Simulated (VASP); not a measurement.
# NaScSe2 (P1) in VASP: notebook, part 2 of 2

VASP 6.6.1.

### Step 3. Single point, PBEsol

This run uses another cell than the first one, of 21.17 Å³/atom.

INCAR reads:

```
ALGO = Normal
EDIFF = 1E-7
ENCUT = 520
GGA = PS
ISIF = 2
ISMEAR = -1
LASPH = T
LCHARG = F
LREAL = Auto
LWAVE = F
NBANDS = 74
NELM = 60
PREC = Accurate
SIGMA = 0.02
```

KPOINTS reads:

```
k-points
0
Gamma
  2 2 2
```

POSCAR reads:

```
NaScSe2
1.0
    7.9360690000      0.0000000000      0.0000000000
    0.0000000000      7.9360690000      0.0000000000
    0.0000000000      0.0000000000      5.3780010000
Na Se Sc
4 8 4
Direct
    0.0073736758     -0.0044949206      0.0048562654
   -0.0104448437      0.4968149848     -0.0031677198
    0.5090542938     -0.0084574617      0.0049330597
    0.4850843661      0.5006299718      0.0004488657
   -0.0001343234     -0.0077955471      0.4929601166
    0.2455446141      0.2523004777     -0.0006227221
    0.0088441771      0.5029205265      0.5006871512
    0.2495119435      0.7569982065     -0.0046727399
    0.5084815921      0.0030648675      0.5051880801
    0.7538782740      0.2451529844      0.0015515058
    0.4996219161      0.4986153724      0.4933420429
    0.7606185128      0.7493238781     -0.0078826687
    0.2479784387      0.2473515540      0.5062827248
    0.2506772560      0.7468341064      0.4973907591
    0.7653878765      0.2558488340      0.4731300719
    0.7453859083      0.7645122541      0.4937446088
```

Potentials or basis: VASP PAW PBE potentials, release 64 (Na_pv, Se, Sc_sv).

Started as:

```console
$ cat potpaw_PBE.64/Na_pv/POTCAR potpaw_PBE.64/Se/POTCAR potpaw_PBE.64/Sc_sv/POTCAR > POTCAR
$ mpirun -np 1 vasp_std > vasp.out
```

OUTCAR:

```text
EDIFF = 1E-7
   ENCUT = 520
   GGA = PS
   ISIF = 2
   ISMEAR = -1
   LASPH = T
   LREAL = Auto
   NELM = 60
   PREC = Accurate

 ion  position               nearest neighbor table
   1  0.007  0.996  0.005-   5 2.63   8 2.70   5 2.75  12 2.77   6 2.78
   2  0.990  0.497  0.997-   7 2.67  12 2.71   7 2.71  10 2.74
   3  0.509  0.992  0.005-   9 2.69   9 2.69  12 2.77   8 2.78
   4  0.485  0.501  0.000-  11 2.65  11 2.73   6 2.74   8 2.76
   5  1.000  0.992  0.493-   1 2.63  16 2.71   1 2.75  14 2.78  15 2.80  13 2.83
   6  0.246  0.252  0.999-  13 2.65  13 2.73   4 2.74   1 2.78
   7  0.009  0.503  0.501-   2 2.67   2 2.71  14 2.73  15 2.76  13 2.78  16 2.95
[... 820 lines left out ...]
  in kB        0.7006185      1.0258175     26.6500054     -0.8114180     -0.4065843     -0.1960158
  external PRESSURE =       9.4588138 kB  Pullay stress =       0.0000000 kB

 VOLUME and BASIS-vectors are now :
 -----------------------------------------------------------------------------
  energy-cutoff  :      520.00
  volume of cell :      338.71
      direct lattice vectors                 reciprocal lattice vectors
     7.936069000  0.000000000  0.000000000     0.126006969  0.000000000  0.000000000
     0.000000000  7.936069000  0.000000000     0.000000000  0.126006969  0.000000000
     0.000000000  0.000000000  5.378001000     0.000000000  0.000000000  0.185942695

 POSITION                                       TOTAL-FORCE (eV/Angst)
 -----------------------------------------------------------------------------------
      0.05852      7.90040      0.02612        -0.135746      0.176670     -0.369000
      7.85318      3.94276      5.36096         0.295840      0.074040      0.091860
      4.03989      7.86895      0.02653        -0.143584      0.197070     -0.025300
      3.84966      3.97303      0.00241         0.398540      0.024459     -0.216325
      7.93500      7.87420      2.65114         0.172736      0.329269      0.382459
      1.94866      2.00227      5.37465         0.104259     -0.204489      0.000872
[... 8 lines left out ...]
      6.07417      2.03043      2.54449        -0.197303      0.071972      0.200379
      5.91543      6.06722      2.65536        -0.116231     -0.209557      0.025075
 -----------------------------------------------------------------------------------
    total drift:                               -0.023793      0.000109     -0.006109

  FREE ENERGIE OF THE ION-ELECTRON SYSTEM (eV)
  ---------------------------------------------------
  free  energy   TOTEN  =       -84.1560844211 eV

  energy  without entropy=      -84.1462547986  energy(sigma->0) =      -84.15116961
```

Run time: 17 min. Hardware: 1 thread of Intel Xeon 8259CL, shared host; peak memory 0.43 GiB.

Results:

* Free energy: -84.1561 eV
* Pressure: 0.9 GPa
* Largest force: 0.533 eV/Å
* Band gap on the k mesh: zero (bands 60 and 61 overlap by 0.01 eV)

Forces on the atoms (eV/Å):
```
Na  -0.136  0.177 -0.369
Na   0.296  0.074  0.092
Na  -0.144  0.197 -0.025
Na   0.399  0.024 -0.216
Se   0.173  0.329  0.382
Se   0.104 -0.204  0.001
Se  -0.117 -0.191 -0.116
Se   0.022 -0.112  0.004
Se  -0.207 -0.006 -0.050
Se  -0.266  0.077 -0.189
Se   0.130  0.006  0.230
Se  -0.296 -0.203  0.086
Sc   0.189  0.088 -0.030
Sc   0.167 -0.119 -0.025
Sc  -0.197  0.072  0.200
Sc  -0.116 -0.210  0.025
```

Levels at points of the mesh, in eV from the Fermi level:
| k point | band 56 | band 57 | band 58 | band 59 | band 60 | band 61 | band 62 | band 63 | band 64 | band 65 |
| --- | --- | --- | --- | --- | --- | --- | --- | --- | --- | --- |
| (0.00, 0.00, 0.00) | -0.33 | -0.32 | -0.21 | -0.06 | 0.01 | 0.03 | 0.59 | 0.61 | 1.26 | 1.46 |
| (0.50, 0.00, 0.00) | -0.98 | -0.97 | -0.88 | -0.27 | -0.26 | 0.89 | 1.03 | 1.09 | 1.16 | 1.46 |
| (0.00, 0.50, 0.00) | -1.00 | -0.95 | -0.90 | -0.27 | -0.25 | 0.92 | 1.02 | 1.10 | 1.14 | 1.41 |
| (0.50, 0.50, 0.00) | -1.03 | -0.83 | -0.77 | -0.72 | -0.71 | 0.94 | 0.99 | 1.01 | 1.07 | 1.58 |
| (0.00, 0.00, 0.50) | -0.90 | -0.71 | -0.70 | -0.45 | -0.44 | 0.00 | 1.25 | 2.01 | 2.02 | 2.07 |
| (0.50, 0.00, 0.50) | -0.90 | -0.83 | -0.79 | -0.71 | -0.58 | 0.89 | 1.05 | 2.11 | 2.13 | 2.18 |
| (0.00, 0.50, 0.50) | -0.91 | -0.80 | -0.79 | -0.69 | -0.60 | 0.92 | 1.03 | 2.09 | 2.14 | 2.16 |
| (0.50, 0.50, 0.50) | -1.81 | -0.45 | -0.45 | -0.43 | -0.40 | 1.59 | 1.69 | 1.83 | 1.86 | 1.93 |

Caveat: the k points lie up to 0.58 Å⁻¹ apart; the atoms stand as in a frame of molecular dynamics; semilocal functionals underestimate gaps, and a narrow one can read as zero; the PAW data sets were made with another functional, which shifts forces and pressure a little.
